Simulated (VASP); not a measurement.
Crystal: Y3Ge.

```
Y Ge
1.0
    -2.26539    2.26539    5.19702
     2.26539   -2.26539    5.19702
     2.26539    2.26539   -5.19702
Y Ge
3 1
Direct
  0.50000 0.50000 0.00000
  0.25000 0.75000 0.50000
  0.75000 0.25000 0.50000
  0.00000 0.00000 0.00000
```

Base run:

| Quantity | Value |
| --- | --- |
| Program | VASP 6.6.1 |
| Functional | r2SCAN |
| Potentials or basis | VASP PAW PBE potentials, release 64 (Y_sv, Ge_d) |
| Cutoff | 520 eV |
| k mesh | 5 × 5 × 5 |
| Occupations | fermi-dirac, width 0.05 eV |
| Spin | no spin polarisation |

Its results: band gap on the k mesh zero (an odd number of electrons rules out a gap without spin polarisation); pressure -0.4 GPa.

**Question.** The run is repeated on the same cell with these changes: functional from r2SCAN to PBEsol. What comes out?

**Answer.** Band gap on the k mesh zero (an odd number of electrons rules out a gap without spin polarisation); pressure -2.8 GPa.

Caveats: the PAW data sets were made with another functional, which shifts forces and pressure a little.

Wall times with 4 atoms in the input: PBEsol single point, 2.5 min; r2SCAN single point, 9.6 min. They ran on one MPI rank of virtual AMD Turin. Launch command: `mpirun -np 1 vasp_std > vasp.out`. This isn't a like-for-like benchmark. The hosts were shared with other jobs.
